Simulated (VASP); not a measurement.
# Zr in VASP: single point with PBEsol+D4

Aim: the single point of Zr with PBEsol+D4.

Program: VASP 6.6.1. These are calculated values, not measurements. Logs are shortened: lines on timing, memory, paths and dates and some standing lists are left out, and cuts for length are marked.

**1. The cell of the first run**

The cell holds a slab with vacuum, 3 atoms: a = 3.185 Å, b = 3.185 Å, c = 25.191 Å, α = 90.00°, β = 90.00°, γ = 120.00°.

**2. Single point, PBEsol+D4**

INCAR

```
SYSTEM = Zr
PREC     = Accurate       ! precision mode
ENCUT    = 400            ! plane-wave cutoff, eV
EDIFF    = 1E-6           ! SCF threshold, eV
ISMEAR   = 1              ! smearing method
SIGMA    = 0.1            ! smearing width, eV
LREAL    = .FALSE.        ! projectors in reciprocal space
LASPH    = .TRUE.         ! aspherical terms in the spheres
NELM     = 120            ! most SCF steps
ALGO     = Normal         ! electronic algorithm
ISIF     = 2              ! what is computed and relaxed
LWAVE    = .FALSE.        ! write WAVECAR
LCHARG   = .FALSE.        ! write CHGCAR
LDIPOL   = .TRUE.       
IDIPOL   = 3            
DIPOL    = 0.5 0.5 0.376
GGA      = PS             ! functional
IVDW     = 13             ! dispersion correction
NBANDS   = 25             ! bands
GGA_COMPAT= .FALSE.      
NELMDL   = -8
```

KPOINTS

```
regular mesh
0
G
  12 12 1
  0 0 0
```

POSCAR

```
Zr
1.0
    3.1854282926      0.0000000000      0.0000000000
   -1.5927141463      2.7586618233      0.0000000000
    0.0000000000      0.0000000000     25.1912758583
Zr
3
Direct
    0.3333333333      0.6666666667      0.2778739767
    0.6666666667      0.3333333333      0.3741940497
    0.3333333333      0.6666666667      0.4765061399
```

Potentials or basis: VASP PAW PBE potentials, release 64 (Zr_sv).

The run is started by

```sh
$ cat potpaw_PBE.64/Zr_sv/POTCAR > POTCAR
$ mpirun -np 1 vasp_std > vasp.out
```

OUTCAR:

```text
SYSTEM = Zr
   PREC = Accurate
   ENCUT = 400
   EDIFF = 1E-6
   ISMEAR = 1
   LREAL = .FALSE.
   LASPH = .TRUE.
   NELM = 120
   ISIF = 2
   GGA = PS
   IVDW = 13
   NELMDL = -8

 ion  position               nearest neighbor table
   1  0.333  0.667  0.278-   2 3.04   2 3.04   2 3.04
   2  0.667  0.333  0.374-   1 3.04   1 3.04   1 3.04   3 3.17   3 3.17   3 3.17
   3  0.333  0.667  0.477-   2 3.17   2 3.17   2 3.17

  LATTYP: Found a hexagonal cell.
 ALAT       =     3.1854282926
 C/A-ratio  =     7.9082853370

  Lattice vectors:

 A1 = (   3.1854282926,   0.0000000000,   0.0000000000)
 A2 = (  -1.5927141463,   2.7586618233,   0.0000000000)
 A3 = (   0.0000000000,   0.0000000000,  25.1912758583)

Analysis of symmetry for initial positions (statically):
=====================================================================
 Subroutine PRICEL returns:
 Original cell was already a primitive cell.

 Routine SETGRP: Setting up the symmetry group for a
 hexagonal supercell.

 Subroutine GETGRP returns: Found  6 space group operations
 (whereof  6 operations were pure point group operations)
 out of a pool of 24 trial point group operations.

The static configuration has the point symmetry C_3v.

Analysis of symmetry for dynamics (positions and initial velocities):
=====================================================================
 Subroutine PRICEL returns:
 Original cell was already a primitive cell.

 Routine SETGRP: Setting up the symmetry group for a
 hexagonal supercell.

 Subroutine GETGRP returns: Found  6 space group operations
 (whereof  6 operations were pure point group operations)
 out of a pool of 24 trial point group operations.

The dynamic configuration has the point symmetry C_3v.

 Subroutine INISYM returns: Found  6 space group operations
 (whereof  6 operations are pure point group operations),
 and found     1 'primitive' translations

----------------------------------------------------------------------------------------

                                     Primitive cell

  volume of cell :     221.3688

  direct lattice vectors                    reciprocal lattice vectors
     3.185428293  0.000000000  0.000000000     0.313929528  0.181247297  0.000000000
    -1.592714146  2.758661823  0.000000000     0.000000000  0.362494595  0.000000000
[... 84 lines left out ...]
   NSW    =      0    number of steps for IOM
   IBRION =     -1    ionic relax: 0-MD 1-quasi-New 2-CG
   NFREE  =      0    steps in history (QN), initial steepest desc. (CG)
   ISIF   =      2    stress and relaxation
   ISYM   =      2    0-nonsym 1-usesym 2-fastsym
   POTIM  = 0.5000    time-step for ionic-motion
   TEBEG  =    0.0;   TEEND  =   0.0 temperature during run
   PSTRESS=    0.0 pullay stress
   NELECT =      36.0000    total number of electrons
   NUPDOWN=      -1.0000    fix difference up-down
   EMIN   =  10.00;   EMAX   =-10.00  energy-range for DOS
   EFERMI =   0.00;   METHOD = LEGACY
   ISMEAR =     1;   SIGMA  =   0.10  broadening in eV -4-tet -1-fermi 0-gaus
   EFERMI_NEDOS =   21; number of points for ismear=-14 and -15
   IALGO  =     38    algorithm
   IMIX   =      4    mixing-type and parameters
     AMIX     =   0.40;   BMIX     =  1.00
     AMIX_MAG =   1.60;   BMIX_MAG =  1.00
  volume/ion in A,a.u.               =      73.79       497.96
  Fermi-wavevector in a.u.,A,eV,Ry     =   0.893587  1.688635 10.864221  0.798498
  Thomas-Fermi vector in A             =   2.015683
   LORBIT       =      0    0 simple, 1 ext, 2 COOP (PROOUT), +10 PAW based schemes
   GGA     = PS    functional components
   LHFCALC =     F    Hartree Fock is set to
   AEXX    =    0.0000 exact exchange contribution
   IVDW    =    13    specifies the selected vdW correction
   LEPSILON=     F    determine dielectric tensor
   LRPA    =     F    only Hartree local field effects (RPA)
 non-spin polarized calculation
 Methfessel and Paxton  Order N= 1 SIGMA  =   0.10
  energy-cutoff  :      400.00
  volume of cell :      221.37
 maximum number of plane-waves:      4051
 NGX is ok and might be reduce to    24

 dipolmoment           0.000000      0.000000      0.007214 electrons x Angstroem

 number of electron      36.0000000 magnetization

 dipolmoment           0.000000      0.000000     -0.007935 electrons x Angstroem

 Free energy of the ion-electron system (eV)
  ---------------------------------------------------
  ext. energy  EPLUGINS =         0.00000000
  ---------------------------------------------------
  free energy    TOTEN  =       -25.30236630 eV

  energy without entropy =      -25.30136540  energy(sigma->0) =      -25.30203267

 E-fermi :  -0.0960     XC(G=0):  -4.2650

 val. band max:       -0.1037595925   @ k =   0.4167   0.0833   0.0000
 cond. band min:      -0.0800908958   @ k =   0.0833  -0.0000   0.0000
 fundamental gap:      0.0236686967
 Fermi energy:        -0.0959777338

 k-point     1 :       0.0000    0.0000    0.0000
  band No.  band energies     occupation
      1     -48.8085      2.00000
      2     -48.7676      2.00000
      3     -48.3219      2.00000
      4     -27.1810      2.00000
      5     -26.9256      2.00000
      6     -26.4182      2.00000
[... 521 lines left out ...]
     24       3.4273      0.00000
     25       3.6162      0.00000

------------------------ aborting loop because EDIFF is reached ----------------------------------------

 vacuum level on the upper side and lower side of the slab       (xc-potential included)        -0.222        -0.049

  DFT-D4 for vdW energy calculation

  Edisp (eV):   -0.23519

  FORCE on cell =-STRESS in cart. coord.  units (eV):
  Direction    XX          YY          ZZ          XY          YZ          ZX
  --------------------------------------------------------------------------------------
  -------------------------------------------------------------------------------------
  Total      -2.45906    -2.45906    -0.91883     0.00000     0.00000     0.00000
  in kB     -17.79766   -17.79766    -6.65015     0.00000     0.00000     0.00000
  external pressure =      -14.08 kB  Pullay stress =        0.00 kB

 VOLUME and BASIS-vectors are now :
 -----------------------------------------------------------------------------
  energy-cutoff  :      400.00
  volume of cell :      221.37
      direct lattice vectors                 reciprocal lattice vectors
     3.185428293  0.000000000  0.000000000     0.313929528  0.181247297  0.000000000
    -1.592714146  2.758661823  0.000000000     0.000000000  0.362494595  0.000000000
     0.000000000  0.000000000 25.191275858     0.000000000  0.000000000  0.039696282

 POSITION                                       TOTAL-FORCE (eV/Angst)
 -----------------------------------------------------------------------------------
     -0.00000      1.83911      7.00000        -0.000000      0.000000     -0.047647
      1.59271      0.91955      9.42643        -0.000000     -0.000000      0.401366
     -0.00000      1.83911     12.00380         0.000000      0.000000     -0.353719
 -----------------------------------------------------------------------------------
    total drift:                                0.000000     -0.000000      0.000134

  FREE ENERGIE OF THE ION-ELECTRON SYSTEM (eV)
  ---------------------------------------------------
  free  energy   TOTEN  =       -25.5375600867 eV

  energy  without entropy=      -25.5365591919  energy(sigma->0) =      -25.53722646

 vacuum level on the upper side and lower side of the slab         3.958         4.126
```

OSZICAR:

```text
N       E                     dE             d eps       ncg     rms          rms(c)
DAV:   1     0.245547658878E+03    0.24555E+03   -0.17522E+04  1294   0.101E+03
DAV:   2    -0.901869170462E+00   -0.24645E+03   -0.23997E+03  1176   0.313E+02
DAV:   3    -0.267857853147E+02   -0.25884E+02   -0.25488E+02  1736   0.606E+01
[... 21 lines left out ...]
DAV:  25    -0.253023564451E+02   -0.40398E-04   -0.31133E-06   850   0.501E-03    0.120E-03
DAV:  26    -0.253023626338E+02   -0.61887E-05   -0.54642E-07   918   0.211E-03    0.507E-04
DAV:  27    -0.253023648056E+02   -0.21718E-05   -0.13981E-07   654   0.112E-03    0.280E-04
DAV:  28    -0.253023659879E+02   -0.11823E-05   -0.63503E-08   605   0.733E-04    0.152E-04
DAV:  29    -0.253023662990E+02   -0.31117E-06   -0.17323E-08   520   0.399E-04
   1 F= -.25537560E+02 E0= -.25537226E+02  d E =-.100089E-02
```

stdout:

```text
POSCAR found type information on POSCAR Zr
 POSCAR found :  1 types and       3 ions
 scaLAPACK will be used
 -----------------------------------------------------------------------------
|                                                                             |
|                                                                             |
|     You enforced a specific xc type in the INCAR file but a different       |
|     I HOPE YOU KNOW WHAT YOU ARE DOING!                                     |
|                                                                             |
 -----------------------------------------------------------------------------

 LDA part: xc-table for (Slater+PW92), standard interpolation
 POSCAR, INCAR and KPOINTS ok, starting setup
 FFT: planning ... GRIDC
 FFT: planning ... GRID_SOFT
 FFT: planning ... GRID
 WAVECAR not read
 entering main loop
```

Run time: 3.7 min. Hardware: 1 thread of Intel Xeon (Emerald Rapids), shared host; peak memory 0.31 GiB.

Results:

* Free energy: -25.5376 eV
* Largest force: 0.401 eV/Å
* Band gap on the k mesh: zero (bands 18 and 19 overlap by 1.14 eV)
* Dispersion energy per atom: -0.078 eV

Forces on the atoms (eV/Å):
```
Zr   0.000  0.000 -0.048
Zr   0.000  0.000  0.401
Zr   0.000  0.000 -0.354
```

Caveat: the PAW data sets were made with another functional, which shifts forces and pressure a little.

The gap in the log of VASP goes by the Fermi energy; the results here count the filled bands.